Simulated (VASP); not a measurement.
# B7I (Fm-3m) in VASP: notebook

The runs below take B7I through single point, with PBE.

Program: VASP 6.6.1. These are calculated values, not measurements. Logs are shortened: lines on timing, memory, paths and dates and some standing lists are left out, and cuts for length are marked.

### Step 1. The cell of the first run

The structure is cubic, space group Fm-3m (No. 225). The conventional cell has a = 6.750 Å, b = 6.750 Å, c = 6.750 Å, α = 90.00°, β = 90.00°, γ = 90.00°. Within 3.2 Å of B (site symmetry m-3m) lie 12 B at 2.39 Å. B (site symmetry mmm) has 10 B at 2.39 Å and 2 I at 2.39 Å within 3.2 Å. Within 3.2 Å of I (site symmetry m-3m) lie 12 B at 2.39 Å.

The cell was generated, and may not be a known phase.

### Step 2. Single point, PBE

The input, INCAR:

```
PREC = Accurate
ENCUT = 500
EDIFF = 1E-6
ISMEAR = 0
SIGMA = 0.1
LREAL = False
LASPH = True
NELM = 120
ALGO = Normal
ISIF = 2
LWAVE = False
LCHARG = True
GGA = PE
LELF = True
LVHAR = True
NBANDS = 24
GGA_COMPAT = False
```

The input, KPOINTS:

```
regular mesh
0
Gamma
  10 10 10
```

The input, POSCAR:

```
B7I
1.0
    0.0000000000      3.3750214828      3.3750214828
    3.3750214828      0.0000000000      3.3750214828
    3.3750214828      3.3750214828      0.0000000000
B I
7 1
Direct
    0.0000000000      0.0000000000      0.0000000000
    0.0000000000      0.5000000000      0.0000000000
    0.5000000000      0.0000000000      0.0000000000
    0.0000000000      0.5000000000      0.5000000000
    0.5000000000      0.0000000000      0.5000000000
    0.0000000000      0.0000000000      0.5000000000
    0.5000000000      0.5000000000      0.0000000000
    0.5000000000      0.5000000000      0.5000000000
```

Potentials or basis: VASP PAW PBE potentials, release 64 (B, I).

On the command line:

```
> cat potpaw_PBE.64/B/POTCAR potpaw_PBE.64/I/POTCAR > POTCAR
> mpirun -np 1 vasp_std > vasp.out
```

OUTCAR:

```text
PREC = Accurate
   ENCUT = 500
   EDIFF = 1E-6
   ISMEAR = 0
   LREAL = False
   LASPH = True
   NELM = 120
   ISIF = 2
   GGA = PE

 ion  position               nearest neighbor table
   1  0.000  0.000  0.000-
   2  0.000  0.500  0.000-   8 2.39   8 2.39
   3  0.500  0.000  0.000-   8 2.39   8 2.39
   4  0.000  0.500  0.500-   8 2.39   8 2.39
   5  0.500  0.000  0.500-   8 2.39   8 2.39
   6  0.000  0.000  0.500-   8 2.39   8 2.39
   7  0.500  0.500  0.000-   8 2.39   8 2.39
   8  0.500  0.500  0.500-   4 2.39   5 2.39   7 2.39   2 2.39   3 2.39   7 2.39   3 2.39   5 2.39
                             6 2.39   2 2.39   4 2.39   6 2.39

  LATTYP: Found a face centered cubic cell.
 ALAT       =     6.7500429656

  Lattice vectors:

 A1 = (   0.0000000000,   3.3750214828,   3.3750214828)
 A2 = (   3.3750214828,   0.0000000000,   3.3750214828)
 A3 = (   3.3750214828,   3.3750214828,   0.0000000000)

Analysis of symmetry for initial positions (statically):
=====================================================================
 Subroutine PRICEL returns:
 Original cell was already a primitive cell.

 Routine SETGRP: Setting up the symmetry group for a
 face centered cubic supercell.

 Subroutine GETGRP returns: Found 48 space group operations
 (whereof 48 operations were pure point group operations)
 out of a pool of 48 trial point group operations.

The static configuration has the point symmetry O_h .

Analysis of symmetry for dynamics (positions and initial velocities):
=====================================================================
 Subroutine PRICEL returns:
 Original cell was already a primitive cell.

 Routine SETGRP: Setting up the symmetry group for a
 face centered cubic supercell.

 Subroutine GETGRP returns: Found 48 space group operations
 (whereof 48 operations were pure point group operations)
 out of a pool of 48 trial point group operations.

The dynamic configuration has the point symmetry O_h .

 Subroutine INISYM returns: Found 48 space group operations
 (whereof 48 operations are pure point group operations),
 and found     1 'primitive' translations

----------------------------------------------------------------------------------------

                                     Primitive cell

  volume of cell :      76.8882

  direct lattice vectors                    reciprocal lattice vectors
     0.000000000  3.375021483  3.375021483    -0.148147205  0.148147205  0.148147205
     3.375021483  0.000000000  3.375021483     0.148147205 -0.148147205  0.148147205
     3.375021483  3.375021483  0.000000000     0.148147205  0.148147205 -0.148147205

  length of vectors
     4.773001154  4.773001154  4.773001154     0.256598486  0.256598486  0.256598486

  position of ions in fractional coordinates (direct lattice)
     0.000000000  0.000000000  0.000000000
     0.000000000  0.500000000  0.000000000
     0.500000000  0.000000000  0.000000000
     0.000000000  0.500000000  0.500000000
     0.500000000  0.000000000  0.500000000
     0.000000000  0.000000000  0.500000000
     0.500000000  0.500000000  0.000000000
     0.500000000  0.500000000  0.500000000

  ion indices of the primitive-cell ions
   primitive index   ion index
                 1           1
                 2           2
                 3           3
                 4           4
                 5           5
                 6           6
                 7           7
                 8           8

----------------------------------------------------------------------------------------

 KPOINTS: regular mesh

Automatic generation of k-mesh.
 Grid dimensions read from file:
 generate k-points for:   10   10   10

 Generating k-lattice:

  Cartesian coordinates                     Fractional coordinates (reciprocal lattice)
    -0.014814721  0.014814721  0.014814721     0.100000000  0.000000000  0.000000000
     0.014814721 -0.014814721  0.014814721     0.000000000  0.100000000  0.000000000
     0.014814721  0.014814721 -0.014814721     0.000000000  0.000000000  0.100000000

  Length of vectors
     0.025659849  0.025659849  0.025659849

  Shift w.r.t. Gamma in fractional coordinates (k-lattice)
     0.000000000  0.000000000  0.000000000

 Subroutine IBZKPT returns following result:
 ===========================================

 Found     47 irreducible k-points:

 Following reciprocal coordinates:
            Coordinates               Weight
  0.000000  0.000000  0.000000      1.000000
  0.100000  0.000000  0.000000      8.000000
  0.200000  0.000000  0.000000      8.000000
  0.300000  0.000000  0.000000      8.000000
  0.400000  0.000000  0.000000      8.000000
  0.500000  0.000000  0.000000      4.000000
[... 16 lines left out ...]
  0.300000  0.300000  0.000000      6.000000
  0.400000  0.300000  0.000000     24.000000
 [... further k-points ...]
   k-points           NKPTS =     47   k-points in BZ     NKDIM =     47   number of bands    NBANDS=     24
   number of dos      NEDOS =    301   number of ions     NIONS =      8
   total plane-waves  NPLWV =  46656
   dimension x,y,z NGX =    36 NGY =   36 NGZ =   36
   dimension x,y,z NGXF=    72 NGYF=   72 NGZF=   72
   ions per type =               7   1
   NGX,Y,Z   is equivalent  to a cutoff of  12.54, 12.54, 12.54 a.u.
   NGXF,Y,Z  is equivalent  to a cutoff of  25.08, 25.08, 25.08 a.u.
 SYSTEM =  unknown system
   PREC   = accura    normal or accurate (medium, high low for compatibility)
   ISTART =      0    job   : 0-new  1-cont  2-samecut
   ICHARG =      2    charge: 1-file 2-atom 10-const
   ISPIN  =      1    spin polarized calculation?
   LNONCOLLINEAR =      F non collinear calculations
   LSORBIT =      F    spin-orbit coupling
   LASPH  =      T    aspherical Exc in radial PAW
   ENCUT  =  500.0 eV  36.75 Ry    6.06 a.u.   8.70  8.70  8.70*2*pi/ulx,y,z
   NELM   =    120;   NELMIN=  2; NELMDL= -5     # of ELM steps
   EDIFF  = 0.1E-05   stopping-criterion for ELM
   LREAL  =      F    real-space projection
   EDIFFG = 0.1E-04   stopping-criterion for IOM
   NSW    =      0    number of steps for IOM
   IBRION =     -1    ionic relax: 0-MD 1-quasi-New 2-CG
   NFREE  =      0    steps in history (QN), initial steepest desc. (CG)
   ISIF   =      2    stress and relaxation
   ISYM   =      2    0-nonsym 1-usesym 2-fastsym
   POTIM  = 0.5000    time-step for ionic-motion
   TEBEG  =    0.0;   TEEND  =   0.0 temperature during run
   PSTRESS=    0.0 pullay stress
   NELECT =      28.0000    total number of electrons
   NUPDOWN=      -1.0000    fix difference up-down
   EMIN   =  10.00;   EMAX   =-10.00  energy-range for DOS
   EFERMI =   0.00;   METHOD = LEGACY
   ISMEAR =     0;   SIGMA  =   0.10  broadening in eV -4-tet -1-fermi 0-gaus
   EFERMI_NEDOS =   21; number of points for ismear=-14 and -15
   IALGO  =     38    algorithm
   IMIX   =      4    mixing-type and parameters
     AMIX     =   0.40;   BMIX     =  1.00
     AMIX_MAG =   1.60;   BMIX_MAG =  1.00
  volume/ion in A,a.u.               =       9.61        64.86
  Fermi-wavevector in a.u.,A,eV,Ry     =   1.169071  2.209224 18.595457  1.366728
  Thomas-Fermi vector in A             =   2.305549
   LORBIT       =      0    0 simple, 1 ext, 2 COOP (PROOUT), +10 PAW based schemes
   GGA     = PE    functional components
   LHFCALC =     F    Hartree Fock is set to
   AEXX    =    0.0000 exact exchange contribution
   IVDW    =     0    specifies the selected vdW correction
   LEPSILON=     F    determine dielectric tensor
   LRPA    =     F    only Hartree local field effects (RPA)
 non-spin polarized calculation
 Gauss-broadening in eV      SIGMA  =   0.10
  energy-cutoff  :      500.00
  volume of cell :       76.89
 maximum number of plane-waves:      1980
   NGX = 17   NGY = 17   NGZ = 17

 number of electron      27.9999998 magnetization

 Free energy of the ion-electron system (eV)
  ---------------------------------------------------
  ext. energy  EPLUGINS =         0.00000000
  ---------------------------------------------------
  free energy    TOTEN  =       -27.17761487 eV

  energy without entropy =      -27.15686230  energy(sigma->0) =      -27.16723858

 E-fermi :   8.8057     XC(G=0): -11.7536

 val. band max:        8.7923526796   @ k =  -0.4000   0.4000   0.0000
 cond. band min:       8.8064287945   @ k =  -0.4000   0.3000   0.1000
 fundamental gap:      0.0140761149
 Fermi energy:         8.8057095443

 k-point     1 :       0.0000    0.0000    0.0000
  band No.  band energies     occupation
      1      -9.6036      2.00000
      2      -0.9553      2.00000
      3      -0.7433      2.00000
      4      -0.7433      2.00000
      5      -0.7433      2.00000
      6       2.1658      2.00000
[... 16 lines left out ...]
     23      16.4307      0.00000
     24      16.4307      0.00000

 k-point     2 :       0.1000    0.0000    0.0000
  band No.  band energies     occupation
      1      -9.5554      2.00000
      2      -1.8857      2.00000
      3      -0.7758      2.00000
      4      -0.7758      2.00000
      5       0.0407      2.00000
      6       1.6680      2.00000
[... 16 lines left out ...]
     23      16.2579      0.00000
     24      16.2648      0.00000

 k-point     3 :       0.2000    0.0000    0.0000
  band No.  band energies     occupation
      1      -9.4206      2.00000
      2      -2.8725      2.00000
      3      -0.8505      2.00000
      4      -0.8505      2.00000
      5       0.1921      2.00000
      6       1.9676      2.00000
[... 16 lines left out ...]
     23      15.6240      0.00000
     24      15.8255      0.00000
[... 514 lines left out ...]
 k-point    23 :       0.3000    0.3000    0.0000
  band No.  band energies     occupation
      1      -9.1119      2.00000
      2      -3.4858      2.00000
      3      -1.6800      2.00000
      4      -1.6800      2.00000
      5      -0.3410      2.00000
      6       0.1112      2.00000
[... 16 lines left out ...]
     23      13.7439      0.00000
     24      13.7439      0.00000

 k-point    24 :       0.4000    0.3000    0.0000
  band No.  band energies     occupation
      1      -8.9754      2.00000
      2      -3.7657      2.00000
      3      -2.1483      2.00000
      4      -1.7813      2.00000
      5      -0.5733      2.00000
      6       0.3186      2.00000
[... 16 lines left out ...]
     23      13.2460      0.00000
     24      13.6003      0.00000

 [... further k-points ...]

------------------------ aborting loop because EDIFF is reached ----------------------------------------

  FORCE on cell =-STRESS in cart. coord.  units (eV):
  Direction    XX          YY          ZZ          XY          YZ          ZX
  --------------------------------------------------------------------------------------
  -------------------------------------------------------------------------------------
  Total       -0.0359905     -0.0359905     -0.0359905     -0.0000000     -0.0000000      0.0000000
  in kB       -0.7499609     -0.7499609     -0.7499609     -0.0000000     -0.0000000      0.0000000
  external PRESSURE =      -0.7499609 kB  Pullay stress =       0.0000000 kB

 VOLUME and BASIS-vectors are now :
 -----------------------------------------------------------------------------
  energy-cutoff  :      500.00
  volume of cell :       76.89
      direct lattice vectors                 reciprocal lattice vectors
     0.000000000  3.375021483  3.375021483    -0.148147205  0.148147205  0.148147205
     3.375021483  0.000000000  3.375021483     0.148147205 -0.148147205  0.148147205
     3.375021483  3.375021483  0.000000000     0.148147205  0.148147205 -0.148147205

 POSITION                                       TOTAL-FORCE (eV/Angst)
 -----------------------------------------------------------------------------------
      0.00000      0.00000      0.00000         0.000000     -0.000000     -0.000000
      1.68751      0.00000      1.68751         0.000000     -0.000000      0.000000
      0.00000      1.68751      1.68751         0.000000     -0.000000     -0.000000
      3.37502      1.68751      1.68751         0.000000      0.000000     -0.000000
      1.68751      3.37502      1.68751         0.000000     -0.000000     -0.000000
      1.68751      1.68751      0.00000         0.000000     -0.000000     -0.000000
      1.68751      1.68751      3.37502        -0.000000      0.000000     -0.000000
      3.37502      3.37502      3.37502        -0.000000      0.000000      0.000000
 -----------------------------------------------------------------------------------
    total drift:                                0.000000      0.000000     -0.000000

  FREE ENERGIE OF THE ION-ELECTRON SYSTEM (eV)
  ---------------------------------------------------
  free  energy   TOTEN  =       -27.1776148687 eV

  energy  without entropy=      -27.1568622987  energy(sigma->0) =      -27.16723858
```

Run time: 1.9 min. Hardware: 1 thread of Intel Xeon 8481C, shared host; peak memory 0.23 GiB.

Results:

```
Free energy            : -27.1776 eV
Pressure               : -0.1 GPa
Band gap on the k mesh : zero (bands 14 and 15 overlap by 3.14 eV)
```

Caveat: spin-orbit coupling is left out, which moves the levels of the heavy elements.

[end of part 1 of 2]

The gap in the log of VASP goes by the Fermi energy; the results here count the filled bands.